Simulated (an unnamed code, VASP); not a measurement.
# Two plane-wave programs on AgCl

File POSCAR:

```
AgCl
1.0
    4.5183989971      0.0000000000      0.0000000000
   -2.2591994986      3.9130483159      0.0000000000
    0.0000000000      0.0000000000      5.7230254441
Ag Cl
2 2
Direct
    0.3333333333      0.6666666667      0.2500000000
    0.6666666667      0.3333333333      0.7500000000
    0.6666666667      0.3333333333      0.2500000000
    0.3333333333      0.6666666667      0.7500000000
```

File INCAR.step1:

```
PREC = Accurate
ENCUT = 520
EDIFF = 1E-5
ISMEAR = 0
SIGMA = 0.01
LREAL = False
LASPH = True
NELM = 80
ALGO = Normal
ISIF = 2
LWAVE = True
NBANDS = 26
GGA = PE
KPAR = 2
```

INCAR.step2

```
PREC = Accurate
ENCUT = 520
EDIFF = 1E-6
ISMEAR = 0
SIGMA = 0.01
LREAL = False
LASPH = True
NELM = 80
ALGO = Normal
ISIF = 2
LWAVE = False
LCHARG = True
GGA = PE
LHFCALC = True
HFSCREEN = 0.2079
PRECFOCK = Normal
LVHAR = True
NBANDS = 26
ISTART = 1
KPAR = 2
```

Contents of KPOINTS:

```
regular mesh
0
Gamma
  6 6 2
```

Input for the unnamed code:

```yaml
crystal:
  lattice:
    - [4.5183989971, 0.0, 0.0]
    - [-2.2591994986, 3.9130483159, 0.0]
    - [0.0, 0.0, 5.7230254441]
  atoms:
    - { symbol: Ag, position: [0.3333333333, 0.6666666667, 0.25] }
    - { symbol: Ag, position: [0.6666666667, 0.3333333333, 0.75] }
    - { symbol: Cl, position: [0.6666666667, 0.3333333333, 0.25] }
    - { symbol: Cl, position: [0.3333333333, 0.6666666667, 0.75] }
kpoints:
  mp_grid: { grid: [6, 6, 2] }
hamiltonian:
  xc: hse06
scf:
  occupations: { method: fixed }
  n_extra_bands: 5
output:
  forces: true
  stress: true
  eigenvalues: true
```

Alike in both runs: task single point; functional HSE06; k mesh 6 × 6 × 2; no spin polarisation.

```csv
,VASP,unnamed code
version,VASP 6.6.1,unnamed code
potentials or method,"VASP PAW PBE potentials, release 64 (Ag, Cl)","plane waves, PAW"
plane-wave cutoff (eV),520,420
occupations,"gaussian, width 0.01 eV",fixed
valence electrons in the cell,36,52
```

|  | VASP | unnamed code | unnamed code less VASP |
| --- | --- | --- | --- |
| gap on the k mesh at the Fermi level (eV) | 2.84 | 2.85 | +0.014 |
| pressure (GPa) | 1.0 | 1.2 | +0.14 |
| traceless stress, the component that is largest in VASP (GPa) | 0.06 | 0.07 | +0.013 |

VASP's potentials hold 36 valence electrons a cell and the unnamed code's 52, so a difference there can come from the potentials and not from the codes. The unnamed code's warnings: stress exchange threshold loose, stress scf threshold loose.

The k mesh is coarse, so the values compare programs but aren't converged.

Cost of the runs:

- unnamed code: 15 s of wall time on 4 threads of an Arm Neoverse V2, started by `dft run input.yaml --threads 4 --pin off --max-ram 3686MiB --backend cpu --events-out ev --progress --plain --runs-dir out`.

Each run was timed once on a host shared with other jobs, which can slow it. A time includes anything else that the run computed. The unnamed code was a development build.
